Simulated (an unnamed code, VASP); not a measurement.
One calculation of NaF, two programs

```xyz
4
Lattice="3.9064 0.0000 0.0000 -1.9532 3.3830 0.0000 0.0000 0.0000 4.5964" Properties=species:S:1:pos:R:3 pbc="T T T"
Na    0.0000    2.2553   -0.2873
Na    1.9532    1.1277    2.0109
F     0.0000    2.2553    2.0109
F     1.9532    1.1277    4.3092
```

Alike in both runs: task single point; functional r2SCAN; k mesh 6 × 6 × 6; no spin polarisation.

|  | VASP | unnamed code |
| --- | --- | --- |
| version | VASP 6.6.1 | unnamed code |
| potentials or method | VASP PAW PBE potentials, release 64 (Na_pv, F) | plane waves, PAW |
| plane-wave cutoff (eV) | 520 | 500 |
| occupations | gaussian, width 0.01 eV | fixed |
| valence electrons in the cell | 28 | 32 |

|  | VASP | unnamed code | unnamed code less VASP |
| --- | --- | --- | --- |
| gap on the k mesh at the Fermi level (eV) | 6.26 | 6.24 | -0.014 |
| pressure (GPa) | -1.7 | -1.2 | +0.50 |
| traceless stress, the component that is largest in VASP (GPa) | -0.16 | -0.13 | +0.024 |

VASP's potentials were made for PBE, not for r2SCAN. VASP's potentials hold 28 valence electrons a cell and the unnamed code's 32, so a difference there can come from the potentials and not from the codes.

Time and hardware:

|  | VASP | unnamed code |
| --- | --- | --- |
| wall time | not given | 2.2 s |
| run on | 1 core | 2 threads |
| processor | Intel Xeon 6975P-C (Granite Rapids) | Arm Neoverse V2 |
| launch command | `mpirun -np 1 vasp_std > vasp.out` | `dft run input.yaml --threads 2 --pin off --max-ram 2764MiB --backend cpu --events-out ev --progress --plain --runs-dir out` |

Each time is that of a single run on a host shared with other jobs, which can slow it. A run may also have computed things that aren't shown. The unnamed code was a development build. These times show the scale of the cost.
